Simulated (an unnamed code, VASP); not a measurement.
One calculation of Al2Cu, two programs

Contents of INCAR:

```
PREC = Accurate
ENCUT = 520
EDIFF = 1E-6
ISMEAR = 0
SIGMA = 0.15
LREAL = F
LASPH = T
NELM = 100
ALGO = Fast
ISIF = 2
LWAVE = F
LCHARG = T
GGA = PS
LELF = T
LVHAR = T
NBANDS = 16
```

File KPOINTS:

```
regular mesh
0
Gamma
  16 16 16
```

Contents of POSCAR:

```
Al2Cu
1.0
   -2.0246315513      2.0246315513      2.8630136555
    2.0246315513     -2.0246315513      2.8630136555
    2.0246315513      2.0246315513     -2.8630136555
Al Cu
2 1
Direct
    0.7500000000      0.2500000000      0.5000000000
    0.2500000000      0.7500000000      0.5000000000
    0.4773147577      0.4924382526     -0.0151234949
```

Input for the unnamed code:

```yaml
crystal:
  lattice:
    - [-2.0246315513, 2.0246315513, 2.8630136555]
    - [2.0246315513, -2.0246315513, 2.8630136555]
    - [2.0246315513, 2.0246315513, -2.8630136555]
  atoms:
    - { symbol: Al, position: [0.75, 0.25, 0.5] }
    - { symbol: Al, position: [0.25, 0.75, 0.5] }
    - { symbol: Cu, position: [0.4773147577, 0.4924382526, -0.0151234949] }
basis:
  ecutwfc: 420
kpoints:
  mp_grid: { grid: [16, 16, 16] }
hamiltonian:
  xc: pbesol
scf:
  occupations: { method: gaussian, width: 0.15 }
output:
  forces: true
  stress: true
  eigenvalues: true
```

Change from the starting cell: all Cu atoms moved +0.075 Å, as atom 3 towards its neighbour atom 1 (Al) at 2.480 Å.

Alike in both runs: task single point; functional PBEsol; k mesh 16 × 16 × 16; occupations gaussian, width 0.15 eV; no spin polarisation.

|  | VASP | unnamed code |
| --- | --- | --- |
| version | VASP 6.6.1 | unnamed code |
| potentials or method | VASP PAW PBE potentials, release 64 (Al, Cu) | scalar-relativistic, plane waves, PAW |
| plane-wave cutoff (eV) | 520 | 420 |
| valence electrons in the cell | 17 | 25 |

```tsv
	VASP	unnamed code	unnamed code less VASP
gap on the k mesh at the Fermi level (eV)	none	none	-
pressure (GPa)	0.5	0.2	-0.30
traceless stress, the component that is largest in VASP (GPa)	0.21	0.21	0.000
rms of the force components (eV/Å)	0.236	0.235	-0.0002
```

VASP's potentials were made for PBE, not for PBEsol. Atom by atom the forces differ by 0.000 eV/Å (rms over components). A gap of «none» marks a metal or a gap that the smearing closes. VASP's potentials hold 17 valence electrons a cell and the unnamed code's 25, so a difference there can come from the potentials and not from the codes.

How long it took:

|  | unnamed code | VASP |
| --- | --- | --- |
| wall time | 21 s | not given |
| run on | 1 thread | 1 core |
| processor | AMD EPYC 9R45 (Zen 5) | virtual AMD Turin |
| launch command | `dft run input.yaml --threads 1 --pin off --max-ram 2560MiB --backend cpu --events-out ev --progress --plain --runs-dir out` | `mpirun -np 1 vasp_std > vasp.out` |

Each time is that of a single run on a shared host, so it is rough. A time includes anything else that the run computed. The unnamed code was a development build.
